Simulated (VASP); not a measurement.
# LiAlF4 (P4/mmm) in VASP: single point with PBE

Aim: the single point of LiAlF4 with PBE.

Everything below comes from runs of VASP 6.6.1. Logs are shortened: lines on timing, memory, paths and dates and some standing lists are left out, and cuts for length are marked.

**1. The cell of the first run**

The structure is tetragonal, space group P4/mmm (No. 123). The conventional cell has a = 3.593 Å, b = 3.593 Å, c = 6.123 Å, α = 90.00°, β = 90.00°, γ = 90.00°. Li (site symmetry 4/mmm) has 16 F at 2.84 to 3.55 Å and 4 Li at 3.59 Å within 3.7 Å. Within 2.4 Å of Al (site symmetry 4/mmm) lie 6 F at 1.80 Å. Within 2.4 Å of F (site symmetry mmm) lie 2 Al at 1.80 Å. F (site symmetry 4mm) has 1 Al at 1.80 Å within 2.4 Å.

**2. Single point, PBE**

INCAR

```
SYSTEM = LiAlF4
  ALGO = Normal
  EDIFF = 1E-6
  ENCUT = 750
  GGA = PE
  GGA_COMPAT = .False.
  ISIF = 2
  ISMEAR = 0
  LASPH = .True.
  LCHARG = .False.
  LREAL = .False.
  LWAVE = .False.
  NBANDS = 26
  NELM = 120
  PREC = Accurate
  SIGMA = 0.1
```

KPOINTS

```
k-points
0
Gamma
  6 6 4
  0 0 0
```

POSCAR

```
LiAlF4
1.0
    3.5934417280      0.0000000000      0.0000000000
    0.0000000000      3.5934417280      0.0000000000
    0.0000000000      0.0000000000      6.1232151826
Li Al F
1 1 4
Direct
    0.5000000000      0.5000000000      0.5000000000
    0.0000000000      0.0000000000      0.0000000000
    0.5000000000      0.0000000000      0.0000000000
    0.0000000000      0.5000000000      0.0000000000
    0.0000000000      0.0000000000      0.2945948550
    0.0000000000      0.0000000000      0.7054051450
```

Potentials or basis: VASP PAW PBE potentials, release 64 (Li_sv, Al, F).

Started as:

```console
cat potpaw_PBE.64/Li_sv/POTCAR potpaw_PBE.64/Al/POTCAR potpaw_PBE.64/F/POTCAR > POTCAR
mpirun -np 1 vasp_std > vasp.out
```

OUTCAR:

```text
SYSTEM = LiAlF4
   EDIFF = 1E-6
   ENCUT = 750
   GGA = PE
   ISIF = 2
   ISMEAR = 0
   LASPH = .True.
   LREAL = .False.
   NELM = 120
   PREC = Accurate

 ion  position               nearest neighbor table
   1  0.500  0.500  0.500-
   2  0.000  0.000  0.000-   3 1.80   4 1.80   4 1.80   3 1.80   5 1.80   6 1.80
   3  0.500  0.000  0.000-   2 1.80   2 1.80
   4  0.000  0.500  0.000-   2 1.80   2 1.80
   5  0.000  0.000  0.295-   2 1.80
   6  0.000  0.000  0.705-   2 1.80

  LATTYP: Found a simple tetragonal cell.
 ALAT       =     3.5934417280
 C/A-ratio  =     1.7039973502

  Lattice vectors:

 A1 = (   3.5934417280,   0.0000000000,   0.0000000000)
 A2 = (   0.0000000000,   3.5934417280,   0.0000000000)
 A3 = (   0.0000000000,   0.0000000000,   6.1232151826)

Analysis of symmetry for initial positions (statically):
=====================================================================
 Subroutine PRICEL returns:
 Original cell was already a primitive cell.

 Routine SETGRP: Setting up the symmetry group for a
 simple tetragonal supercell.

 Subroutine GETGRP returns: Found 16 space group operations
 (whereof 16 operations were pure point group operations)
 out of a pool of 16 trial point group operations.

The static configuration has the point symmetry D_4h.

Analysis of symmetry for dynamics (positions and initial velocities):
=====================================================================
 Subroutine PRICEL returns:
 Original cell was already a primitive cell.

 Routine SETGRP: Setting up the symmetry group for a
 simple tetragonal supercell.

 Subroutine GETGRP returns: Found 16 space group operations
 (whereof 16 operations were pure point group operations)
 out of a pool of 16 trial point group operations.

The dynamic configuration has the point symmetry D_4h.

 Subroutine INISYM returns: Found 16 space group operations
 (whereof 16 operations are pure point group operations),
 and found     1 'primitive' translations

----------------------------------------------------------------------------------------

                                     Primitive cell

  volume of cell :      79.0680

  direct lattice vectors                    reciprocal lattice vectors
     3.593441728  0.000000000  0.000000000     0.278284741  0.000000000  0.000000000
     0.000000000  3.593441728  0.000000000     0.000000000  0.278284741  0.000000000
     0.000000000  0.000000000  6.123215183     0.000000000  0.000000000  0.163312895

  length of vectors
     3.593441728  3.593441728  6.123215183     0.278284741  0.278284741  0.163312895

  position of ions in fractional coordinates (direct lattice)
     0.500000000  0.500000000  0.500000000
     0.000000000  0.000000000  0.000000000
     0.500000000  0.000000000  0.000000000
     0.000000000  0.500000000  0.000000000
     0.000000000  0.000000000  0.294594855
     0.000000000  0.000000000  0.705405145

  ion indices of the primitive-cell ions
   primitive index   ion index
                 1           1
                 2           2
                 3           3
                 4           4
                 5           5
                 6           6

----------------------------------------------------------------------------------------

 KPOINTS: k-points

Automatic generation of k-mesh.
 Grid dimensions read from file:
 generate k-points for:    6    6    4

 Generating k-lattice:

  Cartesian coordinates                     Fractional coordinates (reciprocal lattice)
     0.046380790  0.000000000  0.000000000     0.166666667  0.000000000  0.000000000
     0.000000000  0.046380790  0.000000000     0.000000000  0.166666667  0.000000000
     0.000000000  0.000000000  0.040828224     0.000000000  0.000000000  0.250000000

  Length of vectors
     0.046380790  0.046380790  0.040828224

  Shift w.r.t. Gamma in fractional coordinates (k-lattice)
     0.000000000  0.000000000  0.000000000

 Subroutine IBZKPT returns following result:
 ===========================================

 Found     30 irreducible k-points:

 Following reciprocal coordinates:
            Coordinates               Weight
  0.000000  0.000000  0.000000      1.000000
  0.166667  0.000000  0.000000      4.000000
  0.333333  0.000000  0.000000      4.000000
  0.500000  0.000000  0.000000      2.000000
  0.166667  0.166667  0.000000      4.000000
  0.333333  0.166667  0.000000      8.000000
[... 16 lines left out ...]
  0.333333  0.000000  0.500000      4.000000
  0.500000  0.000000  0.500000      2.000000
 [... further k-points ...]
   k-points           NKPTS =     30   k-points in BZ     NKDIM =     30   number of bands    NBANDS=     26
   number of dos      NEDOS =    301   number of ions     NIONS =      6
   total plane-waves  NPLWV =  57344
   dimension x,y,z NGX =    32 NGY =   32 NGZ =   56
   dimension x,y,z NGXF=    64 NGYF=   64 NGZF=  112
   ions per type =               1   1   4
   NGX,Y,Z   is equivalent  to a cutoff of  14.80, 14.80, 15.20 a.u.
   NGXF,Y,Z  is equivalent  to a cutoff of  29.61, 29.61, 30.41 a.u.
 SYSTEM =  LiAlF4
   PREC   = accura    normal or accurate (medium, high low for compatibility)
   ISTART =      0    job   : 0-new  1-cont  2-samecut
   ICHARG =      2    charge: 1-file 2-atom 10-const
   ISPIN  =      1    spin polarized calculation?
   LNONCOLLINEAR =      F non collinear calculations
   LSORBIT =      F    spin-orbit coupling
   LASPH  =      T    aspherical Exc in radial PAW
   ENCUT  =  750.0 eV  55.12 Ry    7.42 a.u.   8.02  8.02 13.67*2*pi/ulx,y,z
   NELM   =    120;   NELMIN=  2; NELMDL= -5     # of ELM steps
   EDIFF  = 0.1E-05   stopping-criterion for ELM
   LREAL  =      F    real-space projection
   EDIFFG = 0.1E-04   stopping-criterion for IOM
   NSW    =      0    number of steps for IOM
   IBRION =     -1    ionic relax: 0-MD 1-quasi-New 2-CG
   NFREE  =      0    steps in history (QN), initial steepest desc. (CG)
   ISIF   =      2    stress and relaxation
   ISYM   =      2    0-nonsym 1-usesym 2-fastsym
   POTIM  = 0.5000    time-step for ionic-motion
   TEBEG  =    0.0;   TEEND  =   0.0 temperature during run
   PSTRESS=    0.0 pullay stress
   NELECT =      34.0000    total number of electrons
   NUPDOWN=      -1.0000    fix difference up-down
   EMIN   =  10.00;   EMAX   =-10.00  energy-range for DOS
   EFERMI =   0.00;   METHOD = LEGACY
   ISMEAR =     0;   SIGMA  =   0.10  broadening in eV -4-tet -1-fermi 0-gaus
   EFERMI_NEDOS =   21; number of points for ismear=-14 and -15
   IALGO  =     38    algorithm
   IMIX   =      4    mixing-type and parameters
     AMIX     =   0.40;   BMIX     =  1.00
     AMIX_MAG =   1.60;   BMIX_MAG =  1.00
  volume/ion in A,a.u.               =      13.18        88.93
  Fermi-wavevector in a.u.,A,eV,Ry     =   1.235665  2.335069 20.774314  1.526869
  Thomas-Fermi vector in A             =   2.370306
   LORBIT       =      0    0 simple, 1 ext, 2 COOP (PROOUT), +10 PAW based schemes
   GGA     = PE    functional components
   LHFCALC =     F    Hartree Fock is set to
   AEXX    =    0.0000 exact exchange contribution
   IVDW    =     0    specifies the selected vdW correction
   LEPSILON=     F    determine dielectric tensor
   LRPA    =     F    only Hartree local field effects (RPA)
 non-spin polarized calculation
 Gauss-broadening in eV      SIGMA  =   0.10
  energy-cutoff  :      750.00
  volume of cell :       79.07
 maximum number of plane-waves:      3736
   NGX = 17   NGY = 17   NGZ = 27

 number of electron      33.9999991 magnetization

 Free energy of the ion-electron system (eV)
  ---------------------------------------------------
  ext. energy  EPLUGINS =         0.00000000
  ---------------------------------------------------
  free energy    TOTEN  =       -31.59431482 eV

  energy without entropy =      -31.59431482  energy(sigma->0) =      -31.59431482

 E-fermi :  -1.1758     XC(G=0):  -8.2756

 val. band max:       -1.6496719617   @ k =   0.5000   0.5000   0.0000
 cond. band min:       4.0806682241   @ k =   0.0000   0.0000   0.0000
 fundamental gap:      5.7303401859
 Fermi energy:        -1.1758358165

 k-point     1 :       0.0000    0.0000    0.0000
  band No.  band energies     occupation
      1     -46.0615      2.00000
      2     -23.6052      2.00000
      3     -22.3925      2.00000
      4     -21.2331      2.00000
      5     -21.1551      2.00000
      6      -6.5368      2.00000
[... 18 lines left out ...]
     25      15.5692      0.00000
     26      15.6214      0.00000

 k-point     2 :       0.1667    0.0000    0.0000
  band No.  band energies     occupation
      1     -46.0614      2.00000
      2     -23.5173      2.00000
      3     -22.4579      2.00000
      4     -21.2416      2.00000
      5     -21.1474      2.00000
      6      -6.6203      2.00000
[... 18 lines left out ...]
     25      14.5354      0.00000
     26      15.7929      0.00000

 k-point     3 :       0.3333    0.0000    0.0000
  band No.  band energies     occupation
      1     -46.0611      2.00000
      2     -23.2832      2.00000
      3     -22.6489      2.00000
      4     -21.2571      2.00000
      5     -21.1320      2.00000
      6      -6.7531      2.00000
[... 18 lines left out ...]
     25      15.3652      0.00000
     26      16.1515      0.00000

 k-point     4 :       0.5000    0.0000    0.0000
  band No.  band energies     occupation
      1     -46.0609      2.00000
      2     -23.0436      2.00000
      3     -22.8680      2.00000
      4     -21.2641      2.00000
      5     -21.1243      2.00000
      6      -6.8052      2.00000
[... 18 lines left out ...]
     25      16.1837      0.00000
     26      16.5587      0.00000
[... 496 lines left out ...]
      1     -46.0614      2.00000
      2     -23.5103      2.00000
      3     -22.4578      2.00000
      4     -21.3492      2.00000
      5     -21.0473      2.00000
      6      -6.5792      2.00000
[... 18 lines left out ...]
     25      14.7941      0.00000
     26      15.0043      0.00000

 k-point    23 :       0.3333    0.0000    0.5000
  band No.  band energies     occupation
      1     -46.0611      2.00000
      2     -23.2767      2.00000
      3     -22.6481      2.00000
      4     -21.3324      2.00000
      5     -21.0655      2.00000
      6      -6.6577      2.00000
[... 18 lines left out ...]
     25      14.6757      0.00000
     26      14.8854      0.00000

 k-point    24 :       0.5000    0.0000    0.5000
  band No.  band energies     occupation
      1     -46.0609      2.00000
      2     -23.0360      2.00000
      3     -22.8679      2.00000
      4     -21.3239      2.00000
      5     -21.0740      2.00000
      6      -6.6878      2.00000
[... 18 lines left out ...]
     25      13.6314      0.00000
     26      14.7568      0.00000

 [... further k-points ...]

------------------------ aborting loop because EDIFF is reached ----------------------------------------

  FORCE on cell =-STRESS in cart. coord.  units (eV):
  Direction    XX          YY          ZZ          XY          YZ          ZX
  --------------------------------------------------------------------------------------
  -------------------------------------------------------------------------------------
  Total        0.0537435      0.0537435      0.1698495      0.0000000      0.0000000      0.0000000
  in kB        1.0890190      1.0890190      3.4417079      0.0000000      0.0000000      0.0000000
  external PRESSURE =       1.8732487 kB  Pullay stress =       0.0000000 kB

 VOLUME and BASIS-vectors are now :
 -----------------------------------------------------------------------------
  energy-cutoff  :      750.00
  volume of cell :       79.07
      direct lattice vectors                 reciprocal lattice vectors
     3.593441728  0.000000000  0.000000000     0.278284741  0.000000000  0.000000000
     0.000000000  3.593441728  0.000000000     0.000000000  0.278284741  0.000000000
     0.000000000  0.000000000  6.123215183     0.000000000  0.000000000  0.163312895

 POSITION                                       TOTAL-FORCE (eV/Angst)
 -----------------------------------------------------------------------------------
      1.79672      1.79672      3.06161        -0.000000      0.000000     -0.000000
      0.00000      0.00000      0.00000        -0.000000      0.000000     -0.000000
      1.79672      0.00000      0.00000        -0.000000      0.000000     -0.000000
      0.00000      1.79672      0.00000        -0.000000      0.000000     -0.000000
      0.00000      0.00000      1.80387         0.000000      0.000000      0.043492
      0.00000      0.00000      4.31935        -0.000000     -0.000000     -0.043492
 -----------------------------------------------------------------------------------
    total drift:                                0.000000      0.000000     -0.000000

  FREE ENERGIE OF THE ION-ELECTRON SYSTEM (eV)
  ---------------------------------------------------
  free  energy   TOTEN  =       -31.5943148153 eV

  energy  without entropy=      -31.5943148153  energy(sigma->0) =      -31.59431482
```

Run time: 75 s. Hardware: 1 thread of Intel Xeon (Emerald Rapids), shared host; peak memory 0.28 GiB.

What came out:

```
Free energy            : -31.5943 eV
Pressure               : 0.2 GPa
Largest force          : 0.043 eV/Å
Band gap on the k mesh : 5.73 eV (least direct gap 6.13 eV)
```

Forces on the atoms (eV/Å):
```
Li   0.000  0.000  0.000
Al   0.000  0.000  0.000
F    0.000  0.000  0.000
F    0.000  0.000  0.000
F    0.000  0.000  0.043
F    0.000  0.000 -0.043
```

Levels at points of the mesh, in eV from the valence-band top:
```tsv
k point	band 13	band 14	band 15	band 16	band 17	band 18	band 19	band 20	band 21	band 22
(0.00, 0.00, 0.00)	-0.55	-0.55	-0.52	-0.52	-0.40	5.73	9.00	10.57	13.38	13.38
(0.50, 0.00, 0.00)	-1.11	-0.56	-0.51	-0.45	-0.05	8.20	8.75	10.46	12.76	12.95
(0.50, 0.50, 0.00)	-1.22	-1.17	-0.47	0.00	0.00	9.71	9.71	9.94	10.12	13.60
(0.00, 0.00, 0.50)	-1.33	-0.81	-0.81	-0.25	-0.25	6.61	7.45	11.42	13.36	13.36
(0.50, 0.00, 0.50)	-0.89	-0.75	-0.74	-0.34	-0.22	8.52	8.86	9.98	11.87	13.35
(0.50, 0.50, 0.50)	-0.81	-0.71	-0.47	-0.31	-0.31	9.62	9.75	9.75	10.50	13.38
```

A k mesh can miss the band edges.
